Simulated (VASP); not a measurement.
# MgO (Fm-3m) in VASP: single point with HSE06

Aim: the single point of MgO with HSE06.

Everything below comes from runs of VASP 6.6.1. Logs are shortened: lines on timing, memory, paths and dates and some standing lists are left out, and cuts for length are marked.

### Step 1. The cell of the first run

It takes space group Fm-3m (No. 225, cubic). The conventional cell has a = 4.254 Å, b = 4.254 Å, c = 4.254 Å, α = 90.00°, β = 90.00°, γ = 90.00°. Within 2.8 Å of Mg (site symmetry m-3m) lie 6 O at 2.13 Å. O (site symmetry m-3m) has 6 Mg at 2.13 Å within 2.8 Å.

### Step 2. Single point, HSE06

The input, POSCAR:

```
MgO
1.0
    0.0000000000      8.5087624606      8.5087624606
    8.5087624606      0.0000000000      8.5087624606
    8.5087624606      8.5087624606      0.0000000000
Mg O
64 64
Direct
    0.0000000000      0.0000000000      0.0000000000
    0.0000000000      0.0000000000      0.2500000000
    0.0000000000      0.0000000000      0.5000000000
    0.0000000000      0.0000000000      0.7500000000
    0.0000000000      0.2500000000      0.0000000000
    0.0000000000      0.2500000000      0.2500000000
[... 120 lines left out ...]
    0.8750000000      0.8750000000      0.6250000000
    0.8750000000      0.8750000000      0.8750000000
```

The input, INCAR.step1:

```
  ALGO = Normal
  EDIFF = 1E-5
  ENCUT = 520
  GGA = PE
  ISIF = 2
  ISMEAR = 0
  LASPH = T
  LREAL = Auto
  LUSENCCL = F
  LWAVE = T
  NBANDS = 326
  NELM = 100
  PREC = Accurate
  SIGMA = 0.01
```

The input, INCAR.step2:

```
  ALGO = Normal
  EDIFF = 1E-6
  ENCUT = 520
  GGA = PE
  HFSCREEN = 0.2079
  ISIF = 2
  ISMEAR = 0
  ISTART = 1
  LASPH = T
  LCHARG = T
  LELF = T
  LHFCALC = T
  LREAL = Auto
  LUSENCCL = F
  LVHAR = T
  LWAVE = F
  NBANDS = 326
  NELM = 100
  PREC = Accurate
  PRECFOCK = Fast
  SIGMA = 0.01
```

The input, KPOINTS:

```
k-points
0
Gamma
  1 1 1
```

Potentials or basis: VASP PAW PBE potentials, release 64 (Mg, O).

On the command line:

```sh
$ cat potpaw_PBE.64/Mg/POTCAR potpaw_PBE.64/O/POTCAR > POTCAR
$ cp INCAR.step1 INCAR
$ mpirun -np 1 vasp_gam > vasp.out
$ cp INCAR.step2 INCAR
$ mpirun -np 1 vasp_gam > vasp.out
```

OUTCAR:

```text
EDIFF = 1E-6
   ENCUT = 520
   GGA = PE
   HFSCREEN = 0.2079
   ISIF = 2
   ISMEAR = 0
   ISTART = 1
   LASPH = T
   LHFCALC = T
   LREAL = Auto
   NELM = 100
   PREC = Accurate
   PRECFOCK = Fast

 ion  position               nearest neighbor table
   1  0.000  0.000  0.000-  68 2.13  77 2.13  80 2.13 113 2.13 116 2.13 125 2.13  17 3.01  20 3.01
                            29 3.01  49 3.01  50 3.01  53 3.01   2 3.01   4 3.01   5 3.01   8 3.01
   2  0.000  0.000  0.250-  65 2.13  77 2.13  78 2.13 113 2.13 114 2.13 126 2.13  17 3.01  18 3.01
                            30 3.01  50 3.01  51 3.01  54 3.01   1 3.01   3 3.01   5 3.01   6 3.01
   3  0.000  0.000  0.500-  66 2.13  78 2.13  79 2.13 114 2.13 115 2.13 127 2.13  18 3.01  19 3.01
                            31 3.01  51 3.01  52 3.01  55 3.01   2 3.01   4 3.01   6 3.01   7 3.01
   4  0.000  0.000  0.750-  67 2.13  79 2.13  80 2.13 115 2.13 116 2.13 128 2.13  19 3.01  20 3.01
                            32 3.01  49 3.01  52 3.01  56 3.01   1 3.01   3 3.01   7 3.01   8 3.01
   5  0.000  0.250  0.000-  65 2.13  68 2.13  72 2.13 113 2.13 117 2.13 120 2.13  17 3.01  21 3.01
                            24 3.01  53 3.01  54 3.01  57 3.01   1 3.01   2 3.01   6 3.01   8 3.01
   6  0.000  0.250  0.250-  65 2.13  66 2.13  69 2.13 114 2.13 117 2.13 118 2.13  18 3.01  21 3.01
                            22 3.01  54 3.01  55 3.01  58 3.01   2 3.01   3 3.01   5 3.01   7 3.01
   7  0.000  0.250  0.500-  66 2.13  67 2.13  70 2.13 115 2.13 118 2.13 119 2.13  19 3.01  22 3.01
                            23 3.01  55 3.01  56 3.01  59 3.01   3 3.01   4 3.01   6 3.01   8 3.01
   8  0.000  0.250  0.750-  67 2.13  68 2.13  71 2.13 116 2.13 119 2.13 120 2.13  20 3.01  23 3.01
                            24 3.01  53 3.01  56 3.01  60 3.01   1 3.01   4 3.01   5 3.01   7 3.01
   9  0.000  0.500  0.000-  69 2.13  72 2.13  76 2.13 117 2.13 121 2.13 124 2.13  21 3.01  25 3.01
[... 181 lines left out ...]
 A1 = (   0.0000000000,   8.5087624606,   8.5087624606)
 A2 = (   8.5087624606,   0.0000000000,   8.5087624606)
 A3 = (   8.5087624606,   8.5087624606,   0.0000000000)

Analysis of symmetry for initial positions (statically):
=====================================================================
 Subroutine PRICEL returns following result:

  LATTYP: Found a face centered cubic cell.
 ALAT       =     4.2543812303

  Lattice vectors:

 A1 = (   0.0000000000,   2.1271906151,   2.1271906151)
 A2 = (   2.1271906151,   0.0000000000,   2.1271906151)
 A3 = (   2.1271906151,   2.1271906151,   0.0000000000)

  64 primitive cells build up your supercell.

 Routine SETGRP: Setting up the symmetry group for a
 face centered cubic supercell.

 Subroutine GETGRP returns: Found 48 space group operations
 (whereof 48 operations were pure point group operations)
 out of a pool of 48 trial point group operations.

The static configuration has the point symmetry O_h .

Analysis of symmetry for dynamics (positions and initial velocities):
=====================================================================
 Subroutine PRICEL returns following result:

  LATTYP: Found a face centered cubic cell.
 ALAT       =     4.2543812303

  Lattice vectors:

 A1 = (   0.0000000000,   2.1271906151,   2.1271906151)
 A2 = (   2.1271906151,   0.0000000000,   2.1271906151)
 A3 = (   2.1271906151,   2.1271906151,   0.0000000000)

  64 primitive cells build up your supercell.

 Routine SETGRP: Setting up the symmetry group for a
 face centered cubic supercell.

 Subroutine GETGRP returns: Found 48 space group operations
 (whereof 48 operations were pure point group operations)
 out of a pool of 48 trial point group operations.

The dynamic configuration has the point symmetry O_h .

 Subroutine INISYM returns: Found 48 space group operations
 (whereof 48 operations are pure point group operations),
 and found    64 'primitive' translations

----------------------------------------------------------------------------------------

                                     Primitive cell

  volume of cell :      19.2508

  direct lattice vectors                    reciprocal lattice vectors
     0.000000000  2.127190615  2.127190615    -0.235051808  0.235051808  0.235051808
     2.127190615  0.000000000  2.127190615     0.235051808 -0.235051808  0.235051808
     2.127190615  2.127190615  0.000000000     0.235051808  0.235051808 -0.235051808

  length of vectors
     3.008301818  3.008301818  3.008301818     0.407121674  0.407121674  0.407121674

  position of ions in fractional coordinates (direct lattice)
     0.000000000  0.000000000  0.000000000
     0.500000000  0.500000000  0.500000000

  ion indices of the primitive-cell ions
   primitive index   ion index
                 1           1
                 2          65

----------------------------------------------------------------------------------------

 KPOINTS: k-points

Automatic generation of k-mesh.
 Grid dimensions read from file:
 generate k-points for:    1    1    1

 Generating k-lattice:

  Cartesian coordinates                     Fractional coordinates (reciprocal lattice)
    -0.058762952  0.058762952  0.058762952     1.000000000  0.000000000  0.000000000
     0.058762952 -0.058762952  0.058762952     0.000000000  1.000000000  0.000000000
     0.058762952  0.058762952 -0.058762952     0.000000000  0.000000000  1.000000000

  Length of vectors
     0.101780418  0.101780418  0.101780418

  Shift w.r.t. Gamma in fractional coordinates (k-lattice)
     0.000000000  0.000000000  0.000000000

 Subroutine IBZKPT returns following result:
 ===========================================

 Found      1 irreducible k-points:

 Following reciprocal coordinates:
            Coordinates               Weight
  0.000000  0.000000  0.000000      1.000000
   k-points           NKPTS =      1   k-points in BZ     NKDIM =      1   number of bands    NBANDS=    326
   number of dos      NEDOS =    301   number of ions     NIONS =    128
   total plane-waves  NPLWV = 729000
   dimension x,y,z NGX =    90 NGY =   90 NGZ =   90
   dimension x,y,z NGXF=   180 NGYF=  180 NGZF=  180
   ions per type =              64  64
   NGX,Y,Z   is equivalent  to a cutoff of  12.43, 12.43, 12.43 a.u.
   NGXF,Y,Z  is equivalent  to a cutoff of  24.87, 24.87, 24.87 a.u.
 SYSTEM =  unknown system
   PREC   = accura    normal or accurate (medium, high low for compatibility)
   ISTART =      1    job   : 0-new  1-cont  2-samecut
   ICHARG =      0    charge: 1-file 2-atom 10-const
   ISPIN  =      1    spin polarized calculation?
   LNONCOLLINEAR =      F non collinear calculations
   LSORBIT =      F    spin-orbit coupling
   LASPH  =      T    aspherical Exc in radial PAW
   ENCUT  =  520.0 eV  38.22 Ry    6.18 a.u.  22.37 22.37 22.37*2*pi/ulx,y,z
   NELM   =    100;   NELMIN=  2; NELMDL=  0     # of ELM steps
   EDIFF  = 0.1E-05   stopping-criterion for ELM
   LREAL  =      T    real-space projection
   EDIFFG = 0.1E-04   stopping-criterion for IOM
   NSW    =      0    number of steps for IOM
   IBRION =     -1    ionic relax: 0-MD 1-quasi-New 2-CG
   NFREE  =      0    steps in history (QN), initial steepest desc. (CG)
   ISIF   =      2    stress and relaxation
   ISYM   =      3    0-nonsym 1-usesym 2-fastsym
   POTIM  = 0.5000    time-step for ionic-motion
   TEBEG  =    0.0;   TEEND  =   0.0 temperature during run
   PSTRESS=    0.0 pullay stress
   NELECT =     512.0000    total number of electrons
   NUPDOWN=      -1.0000    fix difference up-down
   EMIN   =  10.00;   EMAX   =-10.00  energy-range for DOS
   EFERMI =   0.00;   METHOD = LEGACY
   ISMEAR =     0;   SIGMA  =   0.01  broadening in eV -4-tet -1-fermi 0-gaus
   EFERMI_NEDOS =   21; number of points for ismear=-14 and -15
   IALGO  =     38    algorithm
   IMIX   =      1    mixing-type and parameters
     AMIX     =   0.40;   BMIX     =  1.00
     AMIX_MAG =   1.60;   BMIX_MAG =  1.00
  volume/ion in A,a.u.               =       9.63        64.96
  Fermi-wavevector in a.u.,A,eV,Ry     =   1.221673  2.308628 20.306500  1.492486
  Thomas-Fermi vector in A             =   2.356847
   LORBIT       =      0    0 simple, 1 ext, 2 COOP (PROOUT), +10 PAW based schemes
   GGA     = PE    functional components
   LHFCALC =     T    Hartree Fock is set to
   PRECFOCK=fast      Normal, Fast or Accurate (Low or Medium for compatibility)
   ENCUT4O =  -1.0   cutoff for four orbital integrals eV
   NKREDX  =     1    reduce k-point grid by
   NKREDY  =     1    reduce k-point grid by
   NKREDZ  =     1    reduce k-point grid by
   AEXX    =    0.2500 exact exchange contribution
   HFSCREEN=    0.2079 screening length (either q_TF or 0.3 A-1)
   HFSCREENC=   0.2079 screening length for correlation (either q_TF or 0.3 A-1)
   ENCUTFOCK=  -1.0 apply spherical cutoff to Coloumb kernel
   IVDW    =     0    specifies the selected vdW correction
   LEPSILON=     F    determine dielectric tensor
   LRPA    =     F    only Hartree local field effects (RPA)
 non-spin polarized calculation
 Gauss-broadening in eV      SIGMA  =   0.01
  energy-cutoff  :      520.00
  volume of cell :     1232.05
 maximum number of plane-waves:     16612
 NGX is ok and might be reduce to    90

 number of electron     511.9999746 magnetization

 Free energy of the ion-electron system (eV)
  ---------------------------------------------------
  ext. energy  EPLUGINS =         0.00000000
  ---------------------------------------------------
  free energy    TOTEN  =      -908.06112381 eV

  energy without entropy =     -908.06112381  energy(sigma->0) =     -908.06112381

 E-fermi :   1.8085     XC(G=0):  -8.9839

 val. band max:        1.7376978670   @ k =   0.0000   0.0000   0.0000
 cond. band min:       7.8750576981   @ k =   0.0000   0.0000   0.0000
 fundamental gap:      6.1373598311
 Fermi energy:         1.8085189634

 k-point     1 :       0.0000    0.0000    0.0000
  band No.  band energies     occupation
      1     -16.9255      2.00000
      2     -16.3410      2.00000
      3     -16.3410      2.00000
      4     -16.3410      2.00000
      5     -16.3410      2.00000
      6     -16.3410      2.00000
[... 260 lines left out ...]
    267      11.2003      0.00000
    268      11.2003      0.00000
 [bands above 268 left out]

------------------------ aborting loop because EDIFF is reached ----------------------------------------

  FORCE on cell =-STRESS in cart. coord.  units (eV):
  Direction    XX          YY          ZZ          XY          YZ          ZX
  --------------------------------------------------------------------------------------
  -------------------------------------------------------------------------------------
  Total      -47.3866788    -47.3866788    -47.3866788      0.0000000      0.0000000     -0.0000000
  in kB      -61.6222653    -61.6222653    -61.6222653      0.0000000      0.0000000     -0.0000000
  external PRESSURE =     -61.6222653 kB  Pullay stress =       0.0000000 kB

 VOLUME and BASIS-vectors are now :
 -----------------------------------------------------------------------------
  energy-cutoff  :      520.00
  volume of cell :     1232.05
      direct lattice vectors                 reciprocal lattice vectors
     0.000000000  8.508762461  8.508762461    -0.058762952  0.058762952  0.058762952
     8.508762461  0.000000000  8.508762461     0.058762952 -0.058762952  0.058762952
     8.508762461  8.508762461  0.000000000     0.058762952  0.058762952 -0.058762952

 POSITION                                       TOTAL-FORCE (eV/Angst)
 -----------------------------------------------------------------------------------
      0.00000      0.00000      0.00000         0.000000     -0.000000      0.000000
      2.12719      2.12719      0.00000         0.000000     -0.000000     -0.000000
      4.25438      4.25438      0.00000        -0.000000     -0.000000     -0.000000
      6.38157      6.38157      0.00000         0.000000     -0.000000     -0.000000
      2.12719      0.00000      2.12719         0.000000     -0.000000      0.000000
      4.25438      2.12719      2.12719        -0.000000     -0.000000      0.000000
[... 120 lines left out ...]
     12.76314     12.76314     14.89033        -0.000000      0.000000      0.000000
     14.89033     14.89033     14.89033        -0.000000      0.000000     -0.000000
 -----------------------------------------------------------------------------------
    total drift:                                0.000122      0.000193      0.000262

  FREE ENERGIE OF THE ION-ELECTRON SYSTEM (eV)
  ---------------------------------------------------
  free  energy   TOTEN  =      -908.0611238063 eV

  energy  without entropy=     -908.0611238063  energy(sigma->0) =     -908.06112381
```

Wall time 21 min (1 × NVIDIA H100 80GB with 1 thread of AMD EPYC 7R13 (Zen 3), shared host); peak memory 1.9 GiB.

Results:

| Quantity | Value |
| --- | --- |
| Free energy | -908.0611 eV |
| Pressure | -6.2 GPa |
| Band gap on the k mesh | 6.14 eV |

Caveat: the k points lie up to 0.64 Å⁻¹ apart; the PAW data sets were made with another functional, which shifts forces and pressure a little; an odd mesh through Γ misses points on the zone boundary, where band edges can lie.
